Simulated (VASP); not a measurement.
Lu, 2 atoms in the cell. Symmetry: P6_3/mmc, No. 194, hexagonal system. The conventional cell has a = 3.503 Å, b = 3.503 Å, c = 5.551 Å, α = 90.00°, β = 90.00°, γ = 120.00°. Within 4.5 Å of Lu (site symmetry -6m2) lie 12 Lu at 3.43 to 3.50 Å. 

```yaml
Program: VASP 6.6.1
Task: single point
Functional: LDA
Potentials_or_basis: VASP PAW PBE potentials, release 64 (Lu)
Cutoff: 600 eV
k_mesh: 6 × 6 × 3
Occupations: fermi-dirac, width 0.01 eV
Spin: no spin polarisation
Dipole_correction: no
Further_INCAR_settings: ALGO = Normal; EDIFF = 1e-06; NBANDS = 32
```

Potentials or basis: VASP PAW PBE potentials, release 64 (Lu).

Run with:

```console
$ cat potpaw_PBE.64/Lu/POTCAR > POTCAR
$ mpirun -np 1 vasp_std > vasp.out
```

Hardware: 1 thread of Intel Xeon 8481C (shared host).

**Question.** Estimate the wall time of this run.

**Answer.** It took 35 s on 1 thread of Intel Xeon 8481C, on a shared host, peak memory 0.18 GiB. Counts: scf iterations 12, k points 14.
